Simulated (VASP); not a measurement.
MgO: single point with PBE

Crystal: MgO.

```xyz
4
Lattice="2.9783 0.0000 0.0000 0.0000 2.9783 0.0000 0.0000 0.0000 4.2120" Properties=species:S:1:pos:R:3 pbc="T T T"
Mg    0.0000    0.0000    0.0000
Mg    1.4892    1.4892    2.1060
O     1.4892    1.4892    0.0000
O     0.0000    0.0000    2.1060
```

- Program: VASP 6.6.1
- Task: single point
- Functional: PBE
- Potentials or basis: VASP PAW PBE potentials, release 64 (Mg, O)
- Cutoff: 600 eV
- k mesh: 8 × 8 × 6
- Occupations: gaussian, width 0.01 eV
- Spin: no spin polarisation
- Dipole correction: no
- Further INCAR settings: ALGO = Normal; EDIFF = 1e-06; NBANDS = 16

```
Pressure               : 3.7 GPa
Band gap on the k mesh : 4.73 eV
```

Levels at points of the mesh, in eV from the valence-band top:
```
           k point  band 6  band 7  band 8  band 9  band 10  band 11
(0.00, 0.00, 0.00)    0.00    0.00    0.00    4.73     9.12     9.97
(0.50, 0.00, 0.00)   -2.00   -0.65   -0.65    9.48     9.48    11.79
(0.50, 0.50, 0.00)   -1.35   -1.35   -1.35    9.12     9.12     9.97
(0.00, 0.00, 0.50)   -0.74   -0.74   -0.74    8.07     8.07    11.17
(0.50, 0.00, 0.50)   -0.65   -0.65   -0.65    7.90     7.90    12.61
(0.50, 0.50, 0.50)   -2.95   -1.77   -1.77   11.65    11.65    11.65
```

It used 23 s of CPU time on 1 thread of Intel(R) Xeon(R) Processor (Emerald Rapids), with other jobs on the host.

Caveat: the cell stands under pressure.
